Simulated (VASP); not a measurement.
# ZnS (P3m1) in VASP: notebook

The runs below take ZnS through relaxation of shape and atoms at fixed volume, with PBE.

All numbers are computed with VASP 6.6.1; they aren't measurements. Logs are shortened: lines on timing, memory, paths and dates and some standing lists are left out, and cuts for length are marked.

## 1. The cell of the first run

Symmetry: P3m1, No. 156, trigonal system. Conventional cell: a = 3.886 Å, b = 3.886 Å, c = 31.760 Å, α = 90.00°, β = 90.00°, γ = 120.00°. Within 3.1 Å of Zn (site symmetry 3m) lie 4 S at 2.38 Å. Zn (site symmetry 3m) has 4 S at 2.38 Å within 3.1 Å. Within 3.1 Å of Zn (site symmetry 3m) lie 4 S at 2.38 Å. Zn (site symmetry 3m) has 4 S at 2.38 Å within 3.1 Å. Within 3.1 Å of Zn (site symmetry 3m) lie 4 S at 2.38 Å. Within 3.1 Å of Zn (site symmetry 3m) lie 4 S at 2.38 Å. Zn (site symmetry 3m) has 4 S at 2.38 Å within 3.1 Å. Within 3.1 Å of Zn (site symmetry 3m) lie 4 S at 2.38 Å.

## 2. Relaxation of shape and atoms at fixed volume, PBE (20.77 Å³/atom)

INCAR reads:

```
PREC     = Accurate       # precision mode
ENCUT    = 600            # plane-wave cutoff, eV
EDIFF    = 1E-6           # SCF threshold, eV
ISMEAR   = 0              # smearing method
SIGMA    = 0.02           # smearing width, eV
LREAL    = Auto         
LASPH    = T              # aspherical terms in the spheres
NELM     = 80             # most SCF steps
ALGO     = Normal         # electronic algorithm
ISIF     = 4              # what is computed and relaxed
LWAVE    = F              # write WAVECAR
LCHARG   = F              # write CHGCAR
GGA      = PE             # functional
IBRION   = 2              # ionic algorithm
NSW      = 50             # ionic steps
EDIFFG   = -0.01          # ionic threshold
LUSENCCL = F
```

KPOINTS reads:

```
regular mesh
0
Gamma
  12 12 1
```

POSCAR reads:

```
ZnS
1.0
    3.8863895953      0.0000000000      0.0000000000
   -1.9431947977      3.3657121185      0.0000000000
    0.0000000000      0.0000000000     31.7604226743
Zn S
10 10
Direct
    0.0000000000      0.0000000000      0.5999058425
    0.6666666667      0.3333333333      0.2001072080
    0.6666666667      0.3333333333      0.7999338790
    0.3333333333      0.6666666667      0.6998481914
    0.0000000000      0.0000000000      0.3000572848
    0.0000000000      0.0000000000      0.0000852886
    0.3333333333      0.6666666667      0.9000222922
    0.6666666667      0.3333333333      0.4999563038
    0.3333333333      0.6666666667      0.1001806748
    0.3333333333      0.6666666667      0.4000067563
    0.0000000000      0.0000000000      0.0751691226
    0.0000000000      0.0000000000      0.6748624281
    0.3333333333      0.6666666667      0.9749607642
    0.3333333333      0.6666666667      0.4749645709
    0.6666666667      0.3333333333      0.5749143706
    0.3333333333      0.6666666667      0.7748056180
    0.6666666667      0.3333333333      0.2750663361
    0.3333333333      0.6666666667      0.1751194241
    0.0000000000      0.0000000000      0.3750148818
    0.6666666667      0.3333333333      0.8750177322
```

Potentials or basis: VASP PAW PBE potentials, release 64 (Zn, S).

On the command line:

```sh
> cat potpaw_PBE.64/Zn/POTCAR potpaw_PBE.64/S/POTCAR > POTCAR
> mpirun -np 1 vasp_std > vasp.out
```

OUTCAR:

```text
PREC = Accurate
   ENCUT = 600
   EDIFF = 1E-6
   ISMEAR = 0
   LREAL = Auto
   LASPH = T
   NELM = 80
   ISIF = 4
   GGA = PE
   IBRION = 2
   NSW = 50
   EDIFFG = -0.01

 ion  position               nearest neighbor table
   1  0.000  0.000  0.600-  15 2.38  15 2.38  15 2.38  12 2.38
   2  0.667  0.333  0.200-  18 2.38  18 2.38  18 2.38  17 2.38
   3  0.667  0.333  0.800-  16 2.38  16 2.38  16 2.38  20 2.38
   4  0.333  0.667  0.700-  12 2.38  12 2.38  12 2.38  16 2.38
   5  0.000  0.000  0.300-  17 2.38  17 2.38  17 2.38  19 2.38
   6  0.000  0.000  0.000-  13 2.38  13 2.38  13 2.38  11 2.38
[... 12 lines left out ...]
  19  0.000  0.000  0.375-  10 2.38  10 2.38  10 2.38   5 2.38
  20  0.667  0.333  0.875-   7 2.38   7 2.38   7 2.38   3 2.38

  LATTYP: Found a hexagonal cell.
 ALAT       =     3.8863895953
 C/A-ratio  =     8.1722179147

  Lattice vectors:

 A1 = (   3.8863895953,   0.0000000000,   0.0000000000)
 A2 = (  -1.9431947977,   3.3657121185,   0.0000000000)
 A3 = (   0.0000000000,   0.0000000000,  31.7604226743)

Analysis of symmetry for initial positions (statically):
=====================================================================
 Subroutine PRICEL returns:
 Original cell was already a primitive cell.

 Routine SETGRP: Setting up the symmetry group for a
 hexagonal supercell.

 Subroutine GETGRP returns: Found  6 space group operations
 (whereof  6 operations were pure point group operations)
 out of a pool of 24 trial point group operations.

The static configuration has the point symmetry C_3v.

Analysis of symmetry for dynamics (positions and initial velocities):
=====================================================================
 Subroutine PRICEL returns:
 Original cell was already a primitive cell.

 Routine SETGRP: Setting up the symmetry group for a
 hexagonal supercell.

 Subroutine GETGRP returns: Found  6 space group operations
 (whereof  6 operations were pure point group operations)
 out of a pool of 24 trial point group operations.

The dynamic configuration has the point symmetry C_3v.

 Subroutine INISYM returns: Found  6 space group operations
 (whereof  6 operations are pure point group operations),
 and found     1 'primitive' translations

----------------------------------------------------------------------------------------

                                     Primitive cell

  volume of cell :     415.4412

[... 125 lines left out ...]
   ISYM   =      2    0-nonsym 1-usesym 2-fastsym
   POTIM  = 0.5000    time-step for ionic-motion
   TEBEG  =    0.0;   TEEND  =   0.0 temperature during run
   PSTRESS=    0.0 pullay stress
   NELECT =     180.0000    total number of electrons
   NUPDOWN=      -1.0000    fix difference up-down
   EMIN   =  10.00;   EMAX   =-10.00  energy-range for DOS
   EFERMI =   0.00;   METHOD = LEGACY
   ISMEAR =     0;   SIGMA  =   0.02  broadening in eV -4-tet -1-fermi 0-gaus
   EFERMI_NEDOS =   21; number of points for ismear=-14 and -15
   IALGO  =     38    algorithm
   IMIX   =      4    mixing-type and parameters
     AMIX     =   0.40;   BMIX     =  1.00
     AMIX_MAG =   1.60;   BMIX_MAG =  1.00
  volume/ion in A,a.u.               =      20.77       140.18
  Fermi-wavevector in a.u.,A,eV,Ry     =   1.238785  2.340964 20.879329  1.534587
  Thomas-Fermi vector in A             =   2.373295
   LORBIT       =      0    0 simple, 1 ext, 2 COOP (PROOUT), +10 PAW based schemes
   GGA     = PE    functional components
   LHFCALC =     F    Hartree Fock is set to
   AEXX    =    0.0000 exact exchange contribution
   IVDW    =     0    specifies the selected vdW correction
   LEPSILON=     F    determine dielectric tensor
   LRPA    =     F    only Hartree local field effects (RPA)
 conjugate gradient relaxation of ions
 non-spin polarized calculation
 Gauss-broadening in eV      SIGMA  =   0.02
  energy-cutoff  :      600.00
  volume of cell :      415.44
 maximum number of plane-waves:     13933
 NGX is ok and might be reduce to    32

 number of electron     180.0000000 magnetization

 Free energy of the ion-electron system (eV)
  ---------------------------------------------------
  ext. energy  EPLUGINS =         0.00000000
  ---------------------------------------------------
  free energy    TOTEN  =       -68.45805407 eV

  energy without entropy =      -68.45805407  energy(sigma->0) =      -68.45805407

 E-fermi :   1.7581     XC(G=0):  -9.3880

 val. band max:        1.6437978970   @ k =   0.0000   0.0000   0.0000
 cond. band min:       3.5461400953   @ k =   0.0000   0.0000   0.0000
 fundamental gap:      1.9023421983
 Fermi energy:         1.7581233552

 k-point     1 :       0.0000    0.0000    0.0000
  band No.  band energies     occupation
      1     -11.1566      2.00000
      2     -11.0879      2.00000
      3     -11.0856      2.00000
      4     -10.8987      2.00000
      5     -10.8955      2.00000
      6     -10.6434      2.00000
[... 1984 lines left out ...]
    101       7.2107      0.00000
    102       7.2166      0.00000
 [bands above 102 left out]

------------------------ aborting loop because EDIFF is reached ----------------------------------------

  FORCE on cell =-STRESS in cart. coord.  units (eV):
  Direction    XX          YY          ZZ          XY          YZ          ZX
  --------------------------------------------------------------------------------------
  -------------------------------------------------------------------------------------
  Total       -4.7072538     -4.7072538     -4.7187358      0.0000000     -0.0000000      0.0000000
  in kB      -18.1538451    -18.1538451    -18.1981263      0.0000000     -0.0000000      0.0000000
  external PRESSURE =     -18.1686055 kB  Pullay stress =       0.0000000 kB

 VOLUME and BASIS-vectors are now :
 -----------------------------------------------------------------------------
  energy-cutoff  :      600.00
  volume of cell :      415.44
      direct lattice vectors                 reciprocal lattice vectors
     3.886389595  0.000000000  0.000000000     0.257308223  0.148556972 -0.000000000
    -1.943194798  3.365712118  0.000000000     0.000000000  0.297113943  0.000000000
     0.000000000  0.000000000 31.760422674     0.000000000 -0.000000000  0.031485727

 POSITION                                       TOTAL-FORCE (eV/Angst)
 -----------------------------------------------------------------------------------
      0.00000      0.00000     19.05326        -0.000000      0.000000      0.000895
      1.94319      1.12190      6.35549         0.000000      0.000000     -0.000612
      1.94319      1.12190     25.40624        -0.000000      0.000000      0.000537
     -0.00000      2.24381     22.22747         0.000000      0.000000      0.001319
      0.00000      0.00000      9.52995        -0.000000      0.000000     -0.002339
      0.00000      0.00000      0.00271         0.000000      0.000000     -0.001542
[... 12 lines left out ...]
      0.00000      0.00000     11.91063        -0.000000     -0.000000      0.000022
      1.94319      1.12190     27.79093        -0.000000      0.000000      0.001233
 -----------------------------------------------------------------------------------
    total drift:                               -0.000001     -0.000004      0.010622

  FREE ENERGIE OF THE ION-ELECTRON SYSTEM (eV)
  ---------------------------------------------------
  free  energy   TOTEN  =       -68.4580540667 eV

  energy  without entropy=      -68.4580540667  energy(sigma->0) =      -68.45805407

 reached required accuracy - stopping structural energy minimisation
```

Run time: 7.1 min. Hardware: 1 × NVIDIA H100 80GB with 1 thread of AMD EPYC 7R13 (Zen 3), shared host; peak memory 1.8 GiB.

What came out:

```
Free energy             : -68.4581 eV
Pressure after relaxing : -1.8 GPa
Band gap on the k mesh  : 1.90 eV
```

Forces on the atoms (eV/Å):
```
Zn   0.000  0.000  0.001
Zn   0.000  0.000 -0.001
Zn   0.000  0.000  0.001
Zn   0.000  0.000  0.001
Zn   0.000  0.000 -0.002
Zn   0.000  0.000 -0.002
Zn   0.000  0.000  0.000
Zn   0.000  0.000 -0.001
Zn   0.000  0.000 -0.002
Zn   0.000  0.000  0.000
S    0.000  0.000 -0.001
S    0.000  0.000  0.003
S    0.000  0.000 -0.001
S    0.000  0.000  0.000
S    0.000  0.000  0.001
S    0.000  0.000  0.001
S    0.000  0.000  0.000
S    0.000  0.000  0.000
S    0.000  0.000  0.000
S    0.000  0.000  0.001
```

Final structure:
```
CELL_PARAMETERS angstrom
3.88639 0.00000 0.00000
-1.94319 3.36571 0.00000
0.00000 0.00000 31.76042
ATOMIC_POSITIONS crystal
Zn 0.00000 0.00000 0.59991
Zn 0.66667 0.33333 0.20011
Zn 0.66667 0.33333 0.79993
Zn 0.33333 0.66667 0.69985
Zn 0.00000 0.00000 0.30006
Zn 0.00000 0.00000 0.00009
Zn 0.33333 0.66667 0.90002
Zn 0.66667 0.33333 0.49996
Zn 0.33333 0.66667 0.10018
Zn 0.33333 0.66667 0.40001
S 0.00000 0.00000 0.07517
S 0.00000 0.00000 0.67486
S 0.33333 0.66667 0.97496
S 0.33333 0.66667 0.47496
S 0.66667 0.33333 0.57491
S 0.33333 0.66667 0.77481
S 0.66667 0.33333 0.27507
S 0.33333 0.66667 0.17512
S 0.00000 0.00000 0.37501
S 0.66667 0.33333 0.87502
```

Caveat: the relaxation stopped at its first step, so nothing moved. A k mesh can miss the band edges.

## 3. Relaxation of shape and atoms at fixed volume, PBE (21.38 Å³/atom)

This run uses another cell than the first one, of 21.38 Å³/atom.

INCAR reads:

```
ALGO = Normal
EDIFF = 1E-7
EDIFFG = -0.01
ENCUT = 600
GGA = PE
IBRION = 2
ISIF = 4
ISMEAR = 0
LASPH = T
LCHARG = F
LREAL = Auto
LUSENCCL = F
LWAVE = F
NELM = 80
NSW = 50
PREC = Accurate
SIGMA = 0.02
```

KPOINTS reads:

```
k-points
0
Gamma
  12 12 1
```

Changes to POSCAR since step 2:

```diff
@@ -2,5 +2,5 @@
 1.0
-    3.8863895953      0.0000000000      0.0000000000
-   -1.9431947977      3.3657121185      0.0000000000
-    0.0000000000      0.0000000000     31.7604226743
+    3.9237610186      0.0000000000      0.0000000000
+   -1.9618805093      3.3980767205      0.0000000000
+    0.0000000000      0.0000000000     32.0658300894
 Zn S
```

Potentials or basis: VASP PAW PBE potentials, release 64 (Zn, S).

On the command line:

```sh
> cat potpaw_PBE.64/Zn/POTCAR potpaw_PBE.64/S/POTCAR > POTCAR
> mpirun -np 1 vasp_std > vasp.out
```

Run time: 11 min. Hardware: 1 × NVIDIA H100 80GB with 1 thread of AMD EPYC 7R13 (Zen 3), shared host; peak memory 1.9 GiB.

The run converged. Its results:

- Free energy: -68.2605 eV
- Energy gained by relaxing: 0.0 meV/atom
- Ionic steps: 2
- Pressure after relaxing: -3.4 GPa
- Largest force after relaxing: 0.008 eV/Å
- Band gap on the k mesh: 1.78 eV

Forces on the atoms (eV/Å):
```
Zn   0.000  0.000 -0.003
Zn   0.000  0.000 -0.003
Zn   0.000  0.000  0.001
Zn   0.000  0.000 -0.002
Zn   0.000  0.000  0.001
Zn   0.000  0.000 -0.002
Zn   0.000  0.000  0.000
Zn   0.000  0.000 -0.002
Zn   0.000  0.000 -0.008
Zn   0.000  0.000  0.002
S    0.000  0.000 -0.001
S    0.000  0.000  0.001
S    0.000  0.000  0.002
S    0.000  0.000  0.003
S    0.000  0.000  0.001
S    0.000  0.000  0.002
S    0.000  0.000  0.002
S    0.000  0.000 -0.001
S    0.000  0.000  0.002
S    0.000  0.000  0.003
```

Final structure:
```
Zn S
1.0
     3.92386    0.00000    0.00000
    -1.96193    3.39816    0.00000
     0.00000    0.00000   32.06429
Zn S
10 10
Direct
  0.00000 0.00000 0.59990
  0.66667 0.33333 0.20010
  0.66667 0.33333 0.79994
  0.33333 0.66667 0.69984
  0.00000 0.00000 0.30006
  0.00000 0.00000 0.00008
  0.33333 0.66667 0.90002
  0.66667 0.33333 0.49995
  0.33333 0.66667 0.10016
  0.33333 0.66667 0.40001
  0.00000 0.00000 0.07517
  0.00000 0.00000 0.67487
  0.33333 0.66667 0.97497
  0.33333 0.66667 0.47497
  0.66667 0.33333 0.57492
  0.33333 0.66667 0.77481
  0.66667 0.33333 0.27507
  0.33333 0.66667 0.17512
  0.00000 0.00000 0.37502
  0.66667 0.33333 0.87502
```

Levels at points of the mesh, in eV from the valence-band top:
| k point | band 86 | band 87 | band 88 | band 89 | band 90 | band 91 | band 92 | band 93 | band 94 | band 95 |
| --- | --- | --- | --- | --- | --- | --- | --- | --- | --- | --- |
| (0.00, 0.00, 0.00) | -0.08 | -0.08 | -0.01 | 0.00 | 0.00 | 1.78 | 2.40 | 2.42 | 3.07 | 3.07 |
| (0.50, 0.00, 0.00) | -1.15 | -0.89 | -0.89 | -0.83 | -0.76 | 3.18 | 3.43 | 3.56 | 3.71 | 3.74 |

A k mesh can miss the band edges.
